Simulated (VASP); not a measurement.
Set up this calculation in VASP 6.6.1, as the native input.

* Task: single point
* Functional: PBE
* Potentials or basis: VASP PAW PBE potentials, release 64 (Ta_pv, H)
* Cutoff: 520 eV
* k mesh: 8 × 4 × 4
* Occupations: gaussian, width 0.2 eV
* Spin: no spin polarisation
* Dipole correction: no
* Further INCAR settings: ALGO = Normal; EDIFF = 1e-06; NBANDS = 34

The structure of TaH lies in POSCAR:

```
TaH
1.0
    1.7252144276     -1.7253388206     -1.7576402602
   -5.1552273375     -1.7162884017     -1.7460711615
    1.7163649800      5.1595671004     -1.7506902349
Ta H
4 4
Direct
    0.5000898436      0.5002712308      0.9999554640
    0.0000292582      0.5002640537      0.4999687939
    0.5000865451      1.0002598372      0.4999652090
    1.0001503102      0.0002746923     -0.0000154986
    0.9999049204      0.6247319630      0.8750116927
    0.4998205698      0.6247181855      0.3750317923
   -0.0000741124      0.1247341487      0.3750382922
    0.4999926652      0.1247458887      0.8750442545
```

One way to write it, as run:

INCAR

```
PREC = Accurate
ENCUT = 520
EDIFF = 1E-6
ISMEAR = 0
SIGMA = 0.2
LREAL = F
LASPH = T
NELM = 80
ALGO = Normal
ISIF = 2
LWAVE = F
LCHARG = F
GGA = PE
NBANDS = 34
```

KPOINTS

```
Automatic mesh
0
Gamma
  8 4 4
```

Potentials or basis: VASP PAW PBE potentials, release 64 (Ta_pv, H).

Run with:

```sh
$ cat potpaw_PBE.64/Ta_pv/POTCAR potpaw_PBE.64/H/POTCAR > POTCAR
$ mpirun -np 1 vasp_std > vasp.out
```

It gave:

| Item | Value |
| --- | --- |
| Pressure | 0.2 GPa |
| Largest force | 0.006 eV/Å |
| Band gap on the k mesh | zero (bands 24 and 25 overlap by 2.17 eV) |

Caveat: spin-orbit coupling is left out, which moves the levels of the heavy elements.

Wall time 88 s on 1 thread of Intel(R) Xeon(R) Platinum 8488C (Sapphire Rapids), with other jobs on the host, peak memory 0.28 GiB.
